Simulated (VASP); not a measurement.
Input of a VASP 6.6.1 run:

Contents of INCAR:

```
PREC = Accurate
ENCUT = 500
EDIFF = 1E-8
ISMEAR = 0
SIGMA = 0.05
LREAL = F
LASPH = T
NELM = 120
ALGO = Normal
ISIF = 2
LWAVE = F
LCHARG = T
GGA = PE
IBRION = 8
NSW = 1
GGA_COMPAT = F
```

The input KPOINTS:

```
regular mesh
0
Gamma
  10 10 5
```

Contents of POSCAR:

```
TiTe2
1.0
    3.7770000000      0.0000000000      0.0000000000
   -1.8885000000      3.2709800000      0.0000000000
    0.0000000000      0.0000000000      6.4980000000
Ti Te
1 2
Direct
    0.0000000000      0.0000000000      0.0000000000
    0.6666666667      0.3333333333      0.2628000000
    0.3333333333      0.6666666667      0.7372000000
```

Potentials or basis: VASP PAW PBE potentials, release 64 (Ti_sv, Te).

The run is started by

```console
$ cat potpaw_PBE.64/Ti_sv/POTCAR potpaw_PBE.64/Te/POTCAR > POTCAR
$ mpirun -np 1 vasp_std > vasp.out
```

Problem. What does it give for the highest phonon frequency at Γ, LO-TO splitting left out?

Solution. 272 cm⁻¹.

Phonon frequencies in cm⁻¹ (negative: imaginary):
```
              q point                  frequencies
(0.000, 0.000, 0.000)  0 0 0 99 99 140 179 179 272
```

Time and hardware: the PBE phonon run behind this took 30 min (wall time) on one MPI rank of virtual AMD Turin. The host was shared with other jobs, which can slow a run.
